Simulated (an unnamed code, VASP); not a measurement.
## Sn in VASP and in the unnamed code

File INCAR:

```
PREC = Accurate ; ENCUT = 520
EDIFF = 1E-8 ; ISMEAR = -1
SIGMA = 0.03 ; LREAL = False
LASPH = True ; NELM = 100
ALGO = Normal ; ISIF = 2
LWAVE = False ; LCHARG = False
GGA = PS ; LEFG = True
NBANDS = 13
```

Contents of KPOINTS:

```
regular mesh
0
Gamma
  16 16 16
```

File POSCAR:

```
Sn
1.0
   -1.7032045314      1.7515501800      2.3067389097
    1.7032045314     -1.7515501800      2.3067389097
    1.7032045314      1.7515501800     -2.3067389097
Sn
1
Direct
    0.0000000000      0.0000000000      0.0000000000
```

Input for the unnamed code:

```yaml
crystal:
  lattice:
    - [-1.7032045314, 1.75155018, 2.3067389097]
    - [1.7032045314, -1.75155018, 2.3067389097]
    - [1.7032045314, 1.75155018, -2.3067389097]
  atoms:
    - { symbol: Sn, position: [0.0, 0.0, 0.0] }
kpoints:
  mp_grid: { grid: [16, 16, 16] }
scf:
  occupations: { method: fermi_dirac, width: 0.03 }
hamiltonian:
  xc: pbesol
  pseudopotentials: { kind: paw }
output:
  forces: true
  stress: true
  eigenvalues: true
  efg: { contact_densities: true }
```

Change from the starting cell: volume scaled by 0.96, PAW files.

Alike in both runs: task electric field gradients; functional PBEsol; k mesh 16 × 16 × 16; occupations fermi-dirac, width 0.03 eV; no spin polarisation.

```csv
,VASP,unnamed code
version,VASP 6.6.1,unnamed code
potentials or method,"VASP PAW PBE potentials, release 64 (Sn_d)","PAW with the unnamed code's default frozen-core files, scalar-relativistic"
plane-wave cutoff (eV),520,420
valence electrons in the cell,14,14
```

VASP gave:

| Property | Result |
| --- | --- |
| pressure (GPa) | -2.0 |
| traceless stress, the component that is largest in VASP (GPa) | 0.38 |
| size of Vzz on the site where it differs most (V/Å²) | 12.7 |

Problem. Which values does the unnamed code return?

Solution. Pressure (GPa): -1.9; traceless stress, the component that is largest in VASP (GPa): 0.38; size of Vzz on the site where it differs most (V/Å²): 12.9.

VASP's potentials were made for PBE, not for PBEsol. The functional is the same, so the differences come from potentials, cutoffs and numerics.
